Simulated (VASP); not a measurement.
Here is a VASP 6.6.1 calculation.

INCAR

```
ALGO     = Normal         # electronic algorithm
EDIFF    = 1E-6           # SCF threshold, eV
ENCUT    = 500            # plane-wave cutoff, eV
GGA      = PE             # functional
GGA_COMPAT= F            
ISIF     = 2              # what is computed and relaxed
ISMEAR   = 0              # smearing method
LASPH    = T              # aspherical terms in the spheres
LCHARG   = F              # write CHGCAR
LREAL    = F              # projectors in reciprocal space
LWAVE    = F              # write WAVECAR
NBANDS   = 12             # bands
NELM     = 120            # most SCF steps
PREC     = Accurate       # precision mode
SIGMA    = 0.1            # smearing width, eV
```

File KPOINTS:

```
k-points
0
Gamma
  6 6 6
```

The input POSCAR:

```
BSe
1.0
    0.0000000000      2.4743323765      2.4743323765
    2.4743323765      0.0000000000      2.4743323765
    2.4743323765      2.4743323765      0.0000000000
B Se
1 1
Direct
    0.0000000000      0.0000000000      0.0000000000
    0.7500000000      0.7500000000      0.7500000000
```

Potentials or basis: VASP PAW PBE potentials, release 64 (B, Se).

Command:

```sh
$ cat potpaw_PBE.64/B/POTCAR potpaw_PBE.64/Se/POTCAR > POTCAR
$ mpirun -np 1 vasp_std > vasp.out
```

**Question.** Predict the band gap on the k mesh.

**Answer.** Zero (an odd number of electrons rules out a gap without spin polarisation).

**Question.** What does it give for the pressure?

**Answer.** -0.1 GPa.

Caveat: the k points lie up to 0.37 Å⁻¹ apart, too coarse for converged energies and pressures of a metal; an odd number of electrons without spin polarisation forces a metal; a magnetic or distorted state may lie lower.

The PBE single point behind this (2 atoms in its input) took 11 s of wall time on one MPI rank of Intel Xeon 8259CL. The host was shared with other jobs.
